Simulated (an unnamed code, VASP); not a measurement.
**One calculation of Ba2TeSe, two programs**

Contents of INCAR:

```
  PREC = Accurate
  ENCUT = 520
  EDIFF = 1E-6
  ISMEAR = 0
  SIGMA = 0.01
  LREAL = F
  LASPH = T
  NELM = 100
  ALGO = Normal
  ISIF = 2
  LWAVE = F
  LCHARG = F
  GGA = PE
  NBANDS = 24
```

File KPOINTS:

```
regular mesh
0
Gamma
  6 6 6
```

Contents of POSCAR:

```
Ba2TeSe
1.0
    2.4694192131      1.4257198474      8.0962159359
   -2.4694192131      1.4257198474      8.0962159359
    0.0000000000     -2.8514396948      8.0962159359
Se Te Ba
1 1 2
Direct
    1.0000000000      0.0000000000      0.0000000000
    0.5000000000      0.5000000000      0.5000000000
    0.2548020654      0.2548020654      0.2548020654
    0.7451979346      0.7451979346      0.7451979346
```

Input for the unnamed code:

```yaml
crystal:
  lattice:
    - [2.4694192131, 1.4257198474, 8.0962159359]
    - [-2.4694192131, 1.4257198474, 8.0962159359]
    - [0.0, -2.8514396948, 8.0962159359]
  atoms:
    - { symbol: Se, position: [1.0, 0.0, 0.0] }
    - { symbol: Te, position: [0.5, 0.5, 0.5] }
    - { symbol: Ba, position: [0.2548020654, 0.2548020654, 0.2548020654] }
    - { symbol: Ba, position: [0.7451979346, 0.7451979346, 0.7451979346] }
kpoints:
  mp_grid: { grid: [6, 6, 6] }
hamiltonian:
  xc: pbe
scf:
  occupations: { method: fixed }
  n_extra_bands: 5
output:
  forces: true
  stress: true
  eigenvalues: true
```

Alike in both runs: task single point; functional PBE; k mesh 6 × 6 × 6; no spin polarisation.

|  | VASP | unnamed code |
| --- | --- | --- |
| version | VASP 6.6.1 | unnamed code |
| potentials or method | VASP PAW PBE potentials, release 64 (Se, Te, Ba_sv) | plane waves, PAW |
| plane-wave cutoff (eV) | 520 | 420 |
| occupations | gaussian, width 0.01 eV | fixed |
| valence electrons in the cell | 32 | 52 |

The unnamed code gave:

- gap on the k mesh at the Fermi level (eV): 1.80
- pressure (GPa): -1.6
- rms of the force components (eV/Å): 0.011

Task: What did VASP give for the same quantities?

Result: gap on the k mesh at the Fermi level (eV): 1.73; pressure (GPa): -1.3; rms of the force components (eV/Å): 0.012.

Atom by atom the forces differ by 0.001 eV/Å (rms over components). VASP's potentials hold 32 valence electrons a cell and the unnamed code's 52, so a difference there can come from the potentials and not from the codes.

Spin-orbit coupling is off throughout.

Time and hardware:

- unnamed code: 5.2 s of wall time on 2 threads of an Arm Neoverse V1, started by `dft run input.yaml --threads 2 --pin off --max-ram 2764MiB --backend cpu --events-out ev --progress --plain --runs-dir out`.

Each time is that of a single run on a host shared with other jobs, which can slow it. A time includes anything else that the run computed. The unnamed code was a development build.
